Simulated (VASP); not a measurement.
# Hf3Zr2Ta3Ti5Mo3 (P1) in VASP: single point with PBEsol

Aim: the single point of Hf3Zr2Ta3Ti5Mo3 with PBEsol.

Everything below comes from runs of VASP 6.6.1. Logs are shortened: lines on timing, memory, paths and dates and some standing lists are left out, and cuts for length are marked.

### 1 The cell of the first run

The typed cell holds 16 atoms: a = 6.616 Å, b = 6.604 Å, c = 6.565 Å, α = 90.34°, β = 90.38°, γ = 88.50°.

### 2 Single point, PBEsol

Input file INCAR:

```
SYSTEM = Hf3Zr2Ta3Ti5Mo3
  PREC = Accurate
  ENCUT = 520
  EDIFF = 1E-6
  ISMEAR = 0
  SIGMA = 0.1
  LREAL = Auto
  LASPH = .True.
  NELM = 100
  ALGO = Fast
  ISIF = 2
  LWAVE = .False.
  LCHARG = .False.
  GGA = PS
  NBANDS = 108
  KPAR = 2
```

Input file KPOINTS:

```
regular mesh
0
Gamma
  5 5 5
  0 0 0
```

Input file POSCAR:

```
Hf3Zr2Ta3Ti5Mo3
1.0
    6.6155600000      0.0870750000     -0.0216200000
    0.0863070000      6.6035990000     -0.0188320000
   -0.0215220000     -0.0193950000      6.5646580000
Ti Zr Mo Hf Ta
5 2 3 3 3
Direct
    0.5255091364      0.9952462127      0.9744105630
    0.9757516931      0.9804074072      0.5033062429
    0.5287596934      0.9879499114      0.5217694309
    0.2655980419      0.7627010441      0.2399454416
    0.2612220233      0.2466031966      0.7604437091
    0.7450721363      0.2473688441      0.2451466447
    0.9962620642      0.5183961915      0.5027595839
    0.9870142854      0.0008033964      0.9897601638
    0.5030892451      0.5017672937      0.9942051229
    0.7463089001      0.7532514366      0.7535278528
    0.9960400257      0.5117707691      0.9969267095
    0.2554500469      0.2289024073      0.2436929065
    0.2531939291      0.7708080836      0.7631382005
    0.4941691381      0.5059187421      0.5053965386
    0.7216066361      0.7455619504      0.2423037922
    0.7474312938      0.2528565089      0.7540625746
```

Potentials or basis: VASP PAW PBE potentials, release 64 (Ti_sv, Zr_sv, Mo_sv, Hf_pv, Ta_pv).

Started as:

```bash
$ cat potpaw_PBE.64/Ti_sv/POTCAR potpaw_PBE.64/Zr_sv/POTCAR potpaw_PBE.64/Mo_sv/POTCAR potpaw_PBE.64/Hf_pv/POTCAR potpaw_PBE.64/Ta_pv/POTCAR > POTCAR
$ mpirun -np 2 vasp_std > vasp.out
```

OUTCAR:

```text
SYSTEM = Hf3Zr2Ta3Ti5Mo3
   PREC = Accurate
   ENCUT = 520
   EDIFF = 1E-6
   ISMEAR = 0
   LREAL = Auto
   LASPH = .True.
   NELM = 100
   ISIF = 2
   GGA = PS

 ion  position               nearest neighbor table
   1  0.526  0.995  0.974-  10 2.58  16 2.71  15 2.72  13 2.73   5 2.76   6 2.85  12 2.93   8 3.06

   2  0.976  0.980  0.503-  10 2.73  13 2.84  16 2.84   6 2.86  15 2.87  12 3.04   7 3.05   8 3.20

   3  0.529  0.988  0.522-  10 2.58  15 2.73  16 2.75  13 2.84   5 2.89   6 2.91  12 3.00  14 3.20
[... 13 lines left out ...]
  10  0.746  0.753  0.754-   1 2.58   3 2.58   2 2.73  11 2.77   8 2.77   7 2.78   9 2.84  14 2.86
                            15 3.21  13 3.26  16 3.30  16 3.30  13 3.36  15 3.36
  11  0.996  0.512  0.997-  10 2.77  15 2.85  16 2.87  13 2.90   5 2.90   4 2.93   6 2.95  12 2.98
                             8 3.23   7 3.24   9 3.26   7 3.32   9 3.35   8 3.38
  12  0.255  0.229  0.244-   8 2.88   1 2.93   9 2.97  14 2.98  11 2.98   3 3.00   2 3.04   7 3.05
                             4 3.08   5 3.18   6 3.24   6 3.38   5 3.39
  13  0.253  0.771  0.763-   1 2.73   8 2.74   9 2.83   2 2.84   3 2.84  14 2.88  11 2.90   7 2.94
                             4 3.13   5 3.14  10 3.26  10 3.36
  14  0.494  0.506  0.505-  15 2.82   4 2.84  16 2.85  10 2.86   5 2.88  13 2.88   6 2.91  12 2.98
                             3 3.20   9 3.21   7 3.29   7 3.33   9 3.36
  15  0.722  0.746  0.242-   1 2.72   9 2.72   3 2.73  14 2.82  11 2.85   2 2.87   7 2.88   8 2.98
                             4 3.02  10 3.21   6 3.29   6 3.32  10 3.36
  16  0.747  0.253  0.754-   1 2.71   8 2.75   3 2.75   9 2.77   2 2.84  14 2.85  11 2.87   7 2.95
                             5 3.22   6 3.22  10 3.30  10 3.30   6 3.34

  LATTYP: Found a triclinic cell.
 ALAT       =     6.6161683468
 B/A-ratio  =     1.3942756156
 C/A-ratio  =     0.9922241373
 COS(alpha) =     0.0005356331
 COS(beta)  =     0.0065847350
 COS(gamma) =     0.6984351502

  Lattice vectors:

 A1 = (   6.6155600000,   0.0870750000,  -0.0216200000)
 A2 = (   6.5292530000,  -6.5165240000,  -0.0027880000)
 A3 = (   0.0215220000,   0.0193950000,  -6.5646580000)

Analysis of symmetry for initial positions (statically):
=====================================================================
 Subroutine PRICEL returns:
 Original cell was already a primitive cell.

 Routine SETGRP: Setting up the symmetry group for a
 triclinic supercell.

 Subroutine GETGRP returns: Found  1 space group operations
 (whereof  1 operations were pure point group operations)
 out of a pool of  2 trial point group operations.

The static configuration has the point symmetry C_1 .

Analysis of symmetry for dynamics (positions and initial velocities):
[... 151 lines left out ...]
   NUPDOWN=      -1.0000    fix difference up-down
   EMIN   =  10.00;   EMAX   =-10.00  energy-range for DOS
   EFERMI =   0.00;   METHOD = LEGACY
   ISMEAR =     0;   SIGMA  =   0.10  broadening in eV -4-tet -1-fermi 0-gaus
   EFERMI_NEDOS =   21; number of points for ismear=-14 and -15
   IALGO  =     68    algorithm
   IMIX   =      4    mixing-type and parameters
     AMIX     =   0.40;   BMIX     =  1.00
     AMIX_MAG =   1.60;   BMIX_MAG =  1.00
  volume/ion in A,a.u.               =      17.92       120.94
  Fermi-wavevector in a.u.,A,eV,Ry     =   1.424743  2.692374 27.618375  2.029893
  Thomas-Fermi vector in A             =   2.545202
   LORBIT       =      0    0 simple, 1 ext, 2 COOP (PROOUT), +10 PAW based schemes
   GGA     = PS    functional components
   LHFCALC =     F    Hartree Fock is set to
   AEXX    =    0.0000 exact exchange contribution
   IVDW    =     0    specifies the selected vdW correction
   LEPSILON=     F    determine dielectric tensor
   LRPA    =     F    only Hartree local field effects (RPA)
 non-spin polarized calculation
 RMM-DIIS sequential band-by-band and
 Gauss-broadening in eV      SIGMA  =   0.10
  energy-cutoff  :      520.00
  volume of cell :      286.73
 maximum number of plane-waves:      7743
 NGX is ok and might be reduce to    50

 number of electron     189.0000012 magnetization

 Free energy of the ion-electron system (eV)
  ---------------------------------------------------
  ext. energy  EPLUGINS =         0.00000000
  ---------------------------------------------------
  free energy    TOTEN  =      -163.52552318 eV

  energy without entropy =     -163.40896442  energy(sigma->0) =     -163.46724380

 E-fermi :   7.8933     XC(G=0): -12.2613

 val. band max:        7.8913953541   @ k =  -0.4000  -0.2000   0.2000
 cond. band min:       7.8940773463   @ k =  -0.4000   0.2000   0.4000
 fundamental gap:      0.0026819921
 Fermi energy:         7.8933062975

 k-point     1 :       0.0000    0.0000    0.0000
  band No.  band energies     occupation
      1     -52.2434      2.00000
      2     -52.2223      2.00000
      3     -52.1627      2.00000
      4     -48.4770      2.00000
      5     -48.4247      2.00000
      6     -48.3457      2.00000
[... 2605 lines left out ...]
    105       9.3172      0.00000
    106       9.4787      0.00000

 [... further k-points ...]

 [bands above 106 left out]

------------------------ aborting loop because EDIFF is reached ----------------------------------------

  FORCE on cell =-STRESS in cart. coord.  units (eV):
  Direction    XX          YY          ZZ          XY          YZ          ZX
  --------------------------------------------------------------------------------------
  -------------------------------------------------------------------------------------
  Total       -0.4149266     -0.6473193      0.1777794     -0.4066259      0.1979986      0.1609283
  in kB       -2.3184906     -3.6170346      0.9933801     -2.2721087      1.1063591      0.8992210
  external PRESSURE =      -1.6473817 kB  Pullay stress =       0.0000000 kB

 VOLUME and BASIS-vectors are now :
 -----------------------------------------------------------------------------
  energy-cutoff  :      520.00
  volume of cell :      286.73
      direct lattice vectors                 reciprocal lattice vectors
     6.615560000  0.087075000 -0.021620000     0.151186373 -0.001974562  0.000489825
     0.086307000  6.603599000 -0.018832000    -0.001992097  0.151459868  0.000440951
    -0.021522000 -0.019395000  6.564658000     0.000492201  0.000427989  0.152333738

 POSITION                                       TOTAL-FORCE (eV/Angst)
 -----------------------------------------------------------------------------------
      3.54146      6.59907      6.36657        -0.022669      0.005088      0.061628
      6.52893      6.54942      3.26447        -0.019087      0.022101      0.034687
      3.57208      6.55995      3.39520        -0.076106     -0.038169     -0.027722
      1.81774      5.05505      1.55505        -0.025305      0.037730     -0.008001
      1.73305      1.63647      4.98176        -0.049665     -0.033026     -0.009715
      4.94514      1.69365      1.58854         0.047334     -0.030221      0.001415
[... 8 lines left out ...]
      4.83296      4.98153      1.56100         0.000596      0.011160     -0.051114
      4.95027      1.72022      4.92924         0.105908      0.001950     -0.026849
 -----------------------------------------------------------------------------------
    total drift:                               -0.007500     -0.022612     -0.010046

  FREE ENERGIE OF THE ION-ELECTRON SYSTEM (eV)
  ---------------------------------------------------
  free  energy   TOTEN  =      -163.5255231848 eV

  energy  without entropy=     -163.4089644242  energy(sigma->0) =     -163.46724380
```

OSZICAR:

```text
N       E                     dE             d eps       ncg     rms          rms(c)
DAV:   1     0.263668655227E+04    0.26367E+04   -0.97915E+04 13608   0.195E+03
DAV:   2     0.146537735509E+03   -0.24901E+04   -0.24433E+04 13608   0.627E+02
DAV:   3    -0.140979328690E+03   -0.28752E+03   -0.27515E+03 20324   0.189E+02
[... 13 lines left out ...]
RMM:  74    -0.163525519855E+03   -0.10969E-05   -0.13370E-05 12295   0.795E-03    0.231E-02
RMM:  75    -0.163525520849E+03   -0.99408E-06   -0.11986E-05 11579   0.762E-03    0.236E-02
RMM:  76    -0.163525521622E+03   -0.77257E-06   -0.11236E-05 12031   0.738E-03    0.225E-02
RMM:  77    -0.163525522424E+03   -0.80192E-06   -0.10106E-05 11382   0.702E-03    0.224E-02
RMM:  78    -0.163525523185E+03   -0.76119E-06   -0.92686E-06 11881   0.697E-03
   1 F= -.16352552E+03 E0= -.16346724E+03  d E =-.116559E+00
```

stdout:

```text
POSCAR found type information on POSCAR TiZrMoHfTa
 POSCAR found :  5 types and      16 ions
 scaLAPACK will be used
 -----------------------------------------------------------------------------
|                                                                             |
|                                                                             |
[... 31 lines left out ...]
WARNING in EDDRMM: call to ZHEGV failed, returncode =   8  4     48
WARNING in EDDRMM: call to ZHEGV failed, returncode =   8  4     83
WARNING in EDDRMM: call to ZHEGV failed, returncode =   8  4     40
WARNING in EDDRMM: call to ZHEGV failed, returncode =   8  4     33
WARNING in EDDRMM: call to ZHEGV failed, returncode =   8  4     30
WARNING in EDDRMM: call to ZHEGV failed, returncode =   8  4     32
WARNING in EDDRMM: call to ZHEGV failed, returncode =   8  4    103
```

Wall time 72 min (2 MPI ranks of Intel Xeon 6975P-C (Granite Rapids), shared host); peak memory 1.2 GiB.

Results:

```yaml
Free_energy: -163.5255 eV
Pressure: -0.2 GPa
Largest_force: 0.109 eV/Å
Band_gap_on_the_k_mesh: zero (an odd number of electrons rules out a gap without spin polarisation)
```

Forces on the atoms (eV/Å):
```
Ti  -0.023  0.005  0.062
Ti  -0.019  0.022  0.035
Ti  -0.076 -0.038 -0.028
Ti  -0.025  0.038 -0.008
Ti  -0.050 -0.033 -0.010
Zr   0.047 -0.030  0.001
Zr   0.040 -0.046  0.009
Mo  -0.015 -0.026  0.030
Mo  -0.036  0.049  0.024
Mo   0.001 -0.007 -0.013
Hf   0.005 -0.002  0.021
Hf  -0.005  0.020 -0.041
Hf   0.054  0.033 -0.043
Ta  -0.006  0.002  0.039
Ta   0.001  0.011 -0.051
Ta   0.106  0.002 -0.027
```

Caveat: the PAW data sets were made with another functional, which shifts forces and pressure a little; spin-orbit coupling is left out, which moves the levels of the heavy elements.
